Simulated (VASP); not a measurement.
Here is a VASP 6.6.1 calculation.

The input POSCAR:

```
SnO2
1.0
    0.0000000000      2.5741500000      2.5741500000
    2.5741500000      0.0000000000      2.5741500000
    2.5741500000      2.5741500000      0.0000000000
Sn O
1 2
Direct
    0.0000000000      0.0000000000      0.0000000000
    0.7500000000      0.7500000000      0.7500000000
    0.2500000000      0.2500000000      0.2500000000
```

INCAR.step1

```
PREC = Accurate
ENCUT = 520
EDIFF = 1E-5
ISMEAR = -1
SIGMA = 0.05
LREAL = F
LASPH = T
NELM = 100
ALGO = Normal
ISIF = 2
LWAVE = T
LCHARG = F
GGA = PE
NBANDS = 20
```

Contents of INCAR.step2:

```
PREC = Accurate
ENCUT = 520
EDIFF = 1E-6
ISMEAR = -1
SIGMA = 0.05
LREAL = F
LASPH = T
NELM = 100
ALGO = Normal
ISIF = 2
LWAVE = F
LCHARG = F
METAGGA = R2SCAN
LHFCALC = T
AEXX = 0.5
LMIXTAU = T
PRECFOCK = Normal
ISTART = 1
NBANDS = 20
```

The input KPOINTS:

```
regular mesh
0
Gamma
  5 5 5
```

Potentials or basis: VASP PAW PBE potentials, release 64 (Sn_d, O).

Launch:

```console
$ cat potpaw_PBE.64/Sn_d/POTCAR potpaw_PBE.64/O/POTCAR > POTCAR
$ cp INCAR.step1 INCAR
$ mpirun -np 1 vasp_std > vasp.out
$ cp INCAR.step2 INCAR
$ mpirun -np 1 vasp_std > vasp.out
```

**Question.** Predict the pressure.

**Answer.** -23.8 GPa.

**Question.** Predict the band gap on the k mesh.

**Answer.** 4.51 eV (least direct gap 5.82 eV).

Caveat: the k points lie up to 0.42 Å⁻¹ apart; the PAW data sets were made with another functional, which shifts forces and pressure a little; spin-orbit coupling is left out, which moves the levels of the heavy elements; an odd mesh through Γ misses points on the zone boundary, where band edges can lie.
